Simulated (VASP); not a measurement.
# CoSi (P2_13) in VASP: further runs

Runs on CoSi. Level: PBE. Tasks: single point.

Program: VASP 6.6.1. These are calculated values, not measurements. Logs are shortened: lines on timing, memory, paths and dates and some standing lists are left out, and cuts for length are marked.

## Step 1: The cell of the first run

The structure is cubic, space group P2_13 (No. 198). The conventional cell has a = 4.431 Å, b = 4.431 Å, c = 4.431 Å, α = 90.00°, β = 90.00°, γ = 90.00°. Within 2.9 Å of Co (site symmetry 3) lie 7 Si at 2.21 to 2.53 Å and 6 Co at 2.71 Å. Within 2.9 Å of Si (site symmetry 3) lie 7 Co at 2.21 to 2.53 Å and 6 Si at 2.74 Å.

## Step 2: Single point, PBE (atoms displaced along a vibrational mode)

Contents of INCAR:

```
SYSTEM = CoSi
  PREC = Accurate
  ENCUT = 520
  EDIFF = 1E-7
  ISMEAR = 0
  SIGMA = 0.15
  LREAL = .False.
  LASPH = .True.
  NELM = 100
  ALGO = Normal
  ISIF = 2
  LWAVE = .False.
  LCHARG = .True.
  GGA = PE
  LELF = .True.
  LVHAR = .True.
  NBANDS = 36
```

Contents of KPOINTS:

```
regular mesh
0
Gamma
  10 10 10
  0 0 0
```

Contents of POSCAR:

```
CoSi
1.0
    4.4308490675      0.0000000000      0.0000000000
    0.0000000000      4.4308490675      0.0000000000
    0.0000000000      0.0000000000      4.4308490675
Co Si
4 4
Direct
    0.1293826242      0.1293826242      0.1293826242
    0.3706173758      0.8706173758      0.6293826242
    0.6293826242      0.3706173758      0.8706173758
    0.8706173758      0.6293826242      0.3706173758
    0.8418380295      0.8418380295      0.8418380295
    0.6581619705      0.1581619705      0.3418380295
    0.3418380295      0.6581619705      0.1581619705
    0.1581619705      0.3418380295      0.6581619705
```

Potentials or basis: VASP PAW PBE potentials, release 64 (Co, Si).

Started as:

```bash
$ cat potpaw_PBE.64/Co/POTCAR potpaw_PBE.64/Si/POTCAR > POTCAR
$ mpirun -np 1 vasp_std > vasp.out
```

OUTCAR:

```text
SYSTEM = CoSi
   PREC = Accurate
   ENCUT = 520
   EDIFF = 1E-7
   ISMEAR = 0
   LREAL = .False.
   LASPH = .True.
   NELM = 100
   ISIF = 2
   GGA = PE

 ion  position               nearest neighbor table
   1  0.129  0.129  0.129-   5 2.21   6 2.29   7 2.29   8 2.29   6 2.53   7 2.53   8 2.53   3 2.71
                             4 2.71   2 2.71   2 2.71   4 2.71   3 2.71
   2  0.371  0.871  0.629-   6 2.21   5 2.29   7 2.29   8 2.29   8 2.53   5 2.53   7 2.53   1 2.71
                             1 2.71   3 2.71   3 2.71   4 2.71   4 2.71
   3  0.629  0.371  0.871-   7 2.21   6 2.29   5 2.29   8 2.29   8 2.53   5 2.53   6 2.53   1 2.71
                             4 2.71   2 2.71   2 2.71   4 2.71   1 2.71
   4  0.871  0.629  0.371-   8 2.21   6 2.29   7 2.29   5 2.29   6 2.53   7 2.53   5 2.53   1 2.71
                             3 2.71   2 2.71   1 2.71   2 2.71   3 2.71
   5  0.842  0.842  0.842-   1 2.21   2 2.29   3 2.29   4 2.29   2 2.53   3 2.53   4 2.53   6 2.74
                             7 2.74   8 2.74   6 2.74   8 2.74   7 2.74
   6  0.658  0.158  0.342-   2 2.21   1 2.29   3 2.29   4 2.29   4 2.53   1 2.53   3 2.53   8 2.74
                             5 2.74   5 2.74   7 2.74   7 2.74   8 2.74
   7  0.342  0.658  0.158-   3 2.21   2 2.29   1 2.29   4 2.29   4 2.53   1 2.53   2 2.53   8 2.74
                             5 2.74   8 2.74   6 2.74   6 2.74   5 2.74
   8  0.158  0.342  0.658-   4 2.21   2 2.29   3 2.29   1 2.29   2 2.53   3 2.53   1 2.53   7 2.74
                             5 2.74   7 2.74   5 2.74   6 2.74   6 2.74

  LATTYP: Found a simple cubic cell.
 ALAT       =     4.4308490675

  Lattice vectors:

 A1 = (   4.4308490675,   0.0000000000,   0.0000000000)
 A2 = (   0.0000000000,   4.4308490675,   0.0000000000)
 A3 = (   0.0000000000,   0.0000000000,   4.4308490675)

Analysis of symmetry for initial positions (statically):
=====================================================================
 Subroutine PRICEL returns:
 Original cell was already a primitive cell.

 Routine SETGRP: Setting up the symmetry group for a
 simple cubic supercell.

 Subroutine GETGRP returns: Found 12 space group operations
 (whereof  3 operations were pure point group operations)
 out of a pool of 48 trial point group operations.

The static configuration has the point symmetry C_3 .
 The point group associated with its full space group is T   .

Analysis of symmetry for dynamics (positions and initial velocities):
=====================================================================
 Subroutine PRICEL returns:
 Original cell was already a primitive cell.

 Routine SETGRP: Setting up the symmetry group for a
 simple cubic supercell.

 Subroutine GETGRP returns: Found 12 space group operations
 (whereof  3 operations were pure point group operations)
 out of a pool of 48 trial point group operations.

The dynamic configuration has the point symmetry C_3 .
 The point group associated with its full space group is T   .

 Subroutine INISYM returns: Found 12 space group operations
 (whereof  3 operations are pure point group operations),
 and found     1 'primitive' translations

----------------------------------------------------------------------------------------

                                     Primitive cell

  volume of cell :      86.9883

  direct lattice vectors                    reciprocal lattice vectors
     4.430849067  0.000000000  0.000000000     0.225690378  0.000000000  0.000000000
     0.000000000  4.430849067  0.000000000     0.000000000  0.225690378  0.000000000
     0.000000000  0.000000000  4.430849067     0.000000000  0.000000000  0.225690378

  length of vectors
     4.430849067  4.430849067  4.430849067     0.225690378  0.225690378  0.225690378

  position of ions in fractional coordinates (direct lattice)
     0.129382624  0.129382624  0.129382624
     0.370617376  0.870617376  0.629382624
     0.629382624  0.370617376  0.870617376
     0.870617376  0.629382624  0.370617376
     0.841838030  0.841838030  0.841838030
     0.658161970  0.158161970  0.341838030
     0.341838030  0.658161970  0.158161970
     0.158161970  0.341838030  0.658161970

  ion indices of the primitive-cell ions
   primitive index   ion index
                 1           1
                 2           2
                 3           3
                 4           4
                 5           5
                 6           6
                 7           7
                 8           8

----------------------------------------------------------------------------------------

 KPOINTS: regular mesh

Automatic generation of k-mesh.
 Grid dimensions read from file:
 generate k-points for:   10   10   10

 Generating k-lattice:

  Cartesian coordinates                     Fractional coordinates (reciprocal lattice)
     0.022569038  0.000000000  0.000000000     0.100000000  0.000000000  0.000000000
     0.000000000  0.022569038  0.000000000     0.000000000  0.100000000  0.000000000
     0.000000000  0.000000000  0.022569038     0.000000000  0.000000000  0.100000000

  Length of vectors
     0.022569038  0.022569038  0.022569038

  Shift w.r.t. Gamma in fractional coordinates (k-lattice)
     0.000000000  0.000000000  0.000000000

 Subroutine IBZKPT returns following result:
 ===========================================

 Found     76 irreducible k-points:

 Following reciprocal coordinates:
            Coordinates               Weight
  0.000000  0.000000  0.000000      1.000000
  0.100000  0.000000  0.000000      6.000000
  0.200000  0.000000  0.000000      6.000000
  0.300000  0.000000  0.000000      6.000000
  0.400000  0.000000  0.000000      6.000000
  0.500000  0.000000  0.000000      3.000000
[... 16 lines left out ...]
  0.300000  0.300000  0.000000     12.000000
  0.400000  0.300000  0.000000     12.000000
 [... further k-points ...]
   k-points           NKPTS =     76   k-points in BZ     NKDIM =     76   number of bands    NBANDS=     36
   number of dos      NEDOS =    301   number of ions     NIONS =      8
   total plane-waves  NPLWV =  46656
   dimension x,y,z NGX =    36 NGY =   36 NGZ =   36
   dimension x,y,z NGXF=    72 NGYF=   72 NGZF=   72
   ions per type =               4   4
   NGX,Y,Z   is equivalent  to a cutoff of  13.51, 13.51, 13.51 a.u.
   NGXF,Y,Z  is equivalent  to a cutoff of  27.01, 27.01, 27.01 a.u.
 SYSTEM =  CoSi
   PREC   = accura    normal or accurate (medium, high low for compatibility)
   ISTART =      0    job   : 0-new  1-cont  2-samecut
   ICHARG =      2    charge: 1-file 2-atom 10-const
   ISPIN  =      1    spin polarized calculation?
   LNONCOLLINEAR =      F non collinear calculations
   LSORBIT =      F    spin-orbit coupling
   LASPH  =      T    aspherical Exc in radial PAW
   ENCUT  =  520.0 eV  38.22 Ry    6.18 a.u.   8.24  8.24  8.24*2*pi/ulx,y,z
   NELM   =    100;   NELMIN=  2; NELMDL= -5     # of ELM steps
   EDIFF  = 0.1E-06   stopping-criterion for ELM
   LREAL  =      F    real-space projection
   EDIFFG = 0.1E-05   stopping-criterion for IOM
   NSW    =      0    number of steps for IOM
   IBRION =     -1    ionic relax: 0-MD 1-quasi-New 2-CG
   NFREE  =      0    steps in history (QN), initial steepest desc. (CG)
   ISIF   =      2    stress and relaxation
   ISYM   =      2    0-nonsym 1-usesym 2-fastsym
   POTIM  = 0.5000    time-step for ionic-motion
   TEBEG  =    0.0;   TEEND  =   0.0 temperature during run
   PSTRESS=    0.0 pullay stress
   NELECT =      52.0000    total number of electrons
   NUPDOWN=      -1.0000    fix difference up-down
   EMIN   =  10.00;   EMAX   =-10.00  energy-range for DOS
   EFERMI =   0.00;   METHOD = LEGACY
   ISMEAR =     0;   SIGMA  =   0.15  broadening in eV -4-tet -1-fermi 0-gaus
   EFERMI_NEDOS =   21; number of points for ismear=-14 and -15
   IALGO  =     38    algorithm
   IMIX   =      4    mixing-type and parameters
     AMIX     =   0.40;   BMIX     =  1.00
     AMIX_MAG =   1.60;   BMIX_MAG =  1.00
  volume/ion in A,a.u.               =      10.87        73.38
  Fermi-wavevector in a.u.,A,eV,Ry     =   1.379079  2.606080 25.876342  1.901858
  Thomas-Fermi vector in A             =   2.504081
   LORBIT       =      0    0 simple, 1 ext, 2 COOP (PROOUT), +10 PAW based schemes
   GGA     = PE    functional components
   LHFCALC =     F    Hartree Fock is set to
   AEXX    =    0.0000 exact exchange contribution
   IVDW    =     0    specifies the selected vdW correction
   LEPSILON=     F    determine dielectric tensor
   LRPA    =     F    only Hartree local field effects (RPA)
 non-spin polarized calculation
 Gauss-broadening in eV      SIGMA  =   0.15
  energy-cutoff  :      520.00
  volume of cell :       86.99
 maximum number of plane-waves:      2367
 NGX is ok and might be reduce to    36

 number of electron      52.0000004 magnetization

 Free energy of the ion-electron system (eV)
  ---------------------------------------------------
  ext. energy  EPLUGINS =         0.00000000
  ---------------------------------------------------
  free energy    TOTEN  =       -54.54530986 eV

  energy without entropy =      -54.52545214  energy(sigma->0) =      -54.53538100

 E-fermi :  12.1931     XC(G=0): -12.8539

 val. band max:       12.1920040148   @ k =   0.5000   0.4000   0.4000
 cond. band min:      12.2061454146   @ k =   0.4000   0.4000   0.4000
 fundamental gap:      0.0141413998
 Fermi energy:        12.1930508367

 k-point     1 :       0.0000    0.0000    0.0000
  band No.  band energies     occupation
      1      -1.5490      2.00000
      2       3.9544      2.00000
      3       3.9544      2.00000
      4       3.9544      2.00000
      5       6.6785      2.00000
      6       6.6785      2.00000
[... 28 lines left out ...]
     35      15.7080      0.00000
     36      17.3026      0.00000
[... 866 lines left out ...]
      6       6.6949      2.00000
[... 28 lines left out ...]
     35      16.5571      0.00000
     36      17.8244      0.00000

 [... further k-points ...]

------------------------ aborting loop because EDIFF is reached ----------------------------------------

  FORCE on cell =-STRESS in cart. coord.  units (eV):
  Direction    XX          YY          ZZ          XY          YZ          ZX
  --------------------------------------------------------------------------------------
  -------------------------------------------------------------------------------------
  Total        2.1238927      2.1238927      2.1238927      0.0000000      0.0000000      0.0000000
  in kB       39.1185074     39.1185074     39.1185074      0.0000000      0.0000000      0.0000000
  external PRESSURE =      39.1185074 kB  Pullay stress =       0.0000000 kB

 VOLUME and BASIS-vectors are now :
 -----------------------------------------------------------------------------
  energy-cutoff  :      520.00
  volume of cell :       86.99
      direct lattice vectors                 reciprocal lattice vectors
     4.430849067  0.000000000  0.000000000     0.225690378  0.000000000  0.000000000
     0.000000000  4.430849067  0.000000000     0.000000000  0.225690378  0.000000000
     0.000000000  0.000000000  4.430849067     0.000000000  0.000000000  0.225690378

 POSITION                                       TOTAL-FORCE (eV/Angst)
 -----------------------------------------------------------------------------------
      0.57327      0.57327      0.57327         0.516200      0.516200      0.516200
      1.64215      3.85757      2.78870        -0.516200     -0.516200      0.516200
      2.78870      1.64215      3.85757         0.516200     -0.516200     -0.516200
      3.85757      2.78870      1.64215        -0.516200      0.516200     -0.516200
      3.73006      3.73006      3.73006        -0.072857     -0.072857     -0.072857
      2.91622      0.70079      1.51463         0.072857      0.072857     -0.072857
      1.51463      2.91622      0.70079        -0.072857      0.072857      0.072857
      0.70079      1.51463      2.91622         0.072857     -0.072857      0.072857
 -----------------------------------------------------------------------------------
    total drift:                                0.000000      0.000000      0.000000

  FREE ENERGIE OF THE ION-ELECTRON SYSTEM (eV)
  ---------------------------------------------------
  free  energy   TOTEN  =       -54.5453098628 eV

  energy  without entropy=      -54.5254521383  energy(sigma->0) =      -54.53538100
```

Run time: 2 min. Hardware: 1 thread of Intel Xeon 6975P-C (Granite Rapids), shared host; peak memory 0.33 GiB.

What came out:

```
Free energy            : -54.5453 eV
Pressure               : 3.9 GPa
Largest force          : 0.894 eV/Å
Band gap on the k mesh : zero (bands 26 and 27 overlap by 0.19 eV)
```

Forces in eV/Å, atoms in the order of the input:
```
Co   0.516  0.516  0.516
Co  -0.516 -0.516  0.516
Co   0.516 -0.516 -0.516
Co  -0.516  0.516 -0.516
Si  -0.073 -0.073 -0.073
Si   0.073  0.073 -0.073
Si  -0.073  0.073  0.073
Si   0.073 -0.073  0.073
```

Caveat: the cell differs from its parent crystal (atoms displaced along a vibrational mode); the cell stands under pressure. Spin polarisation is off, so any magnetic state and its effect on volume and gap are missing.

## Step 3: Single point, PBE (atoms displaced along a vibrational mode)

Contents of INCAR:

```
ALGO = Normal
EDIFF = 1E-7
ENCUT = 520
GGA = PE
ISIF = 2
ISMEAR = 0
LASPH = T
LCHARG = F
LREAL = F
LWAVE = F
NBANDS = 36
NELM = 60
PREC = Accurate
SIGMA = 0.15
```

Contents of KPOINTS:

```
k-points
0
Gamma
  10 10 10
```

Contents of POSCAR:

```
CoSi
1.0
    4.4308490675      0.0000000000      0.0000000000
    0.0000000000      4.4308490675      0.0000000000
    0.0000000000      0.0000000000      4.4308490675
Co Si
4 4
Direct
    0.1567461282      0.1567461282      0.1567461282
    0.3432538718      0.8432538718      0.6567461282
    0.6567461282      0.3432538718      0.8432538718
    0.8432538718      0.6567461282      0.3432538718
    0.8441509711      0.8441509711      0.8441509711
    0.6558490289      0.1558490289      0.3441509711
    0.3441509711      0.6558490289      0.1558490289
    0.1558490289      0.3441509711      0.6558490289
```

Potentials or basis: VASP PAW PBE potentials, release 64 (Co, Si).

Started as:

```bash
$ cat potpaw_PBE.64/Co/POTCAR potpaw_PBE.64/Si/POTCAR > POTCAR
$ mpirun -np 1 vasp_std > vasp.out
```

It took 1.9 min on 1 thread of Intel Xeon 6975P-C (Granite Rapids), shared host; peak memory 0.33 GiB.

It converged, with:

```yaml
Free_energy: -54.6240 eV
Pressure: -0.4 GPa
Largest_force: 0.759 eV/Å
Band_gap_on_the_k_mesh: zero (bands 26 and 27 overlap by 0.23 eV)
```

Forces in eV/Å, atoms in the order of the input:
```
Co  -0.438 -0.438 -0.438
Co   0.438  0.438 -0.438
Co  -0.438  0.438  0.438
Co   0.438 -0.438  0.438
Si  -0.057 -0.057 -0.057
Si   0.057  0.057 -0.057
Si  -0.057  0.057  0.057
Si   0.057 -0.057  0.057
```

Levels at points of the mesh, in eV from the Fermi level:
| k point | band 22 | band 23 | band 24 | band 25 | band 26 | band 27 | band 28 | band 29 | band 30 | band 31 |
| --- | --- | --- | --- | --- | --- | --- | --- | --- | --- | --- |
| (0.00, 0.00, 0.00) | -0.93 | -0.80 | -0.80 | -0.03 | -0.03 | -0.03 | 2.51 | 2.51 | 2.51 | 2.80 |
| (0.50, 0.00, 0.00) | -1.05 | -0.63 | -0.63 | -0.51 | -0.51 | 1.01 | 1.01 | 1.53 | 1.53 | 4.06 |
| (0.50, 0.50, 0.00) | -1.38 | -0.96 | -0.96 | -0.06 | -0.06 | 0.61 | 0.61 | 2.02 | 2.02 | 2.54 |
| (0.50, 0.50, 0.50) | -1.23 | -1.23 | -1.23 | -0.26 | -0.26 | -0.26 | -0.26 | 5.52 | 5.52 | 5.52 |

Caveat: the cell differs from its parent crystal (atoms displaced along a vibrational mode).

The gap in the log of VASP goes by the Fermi energy; the results here count the filled bands.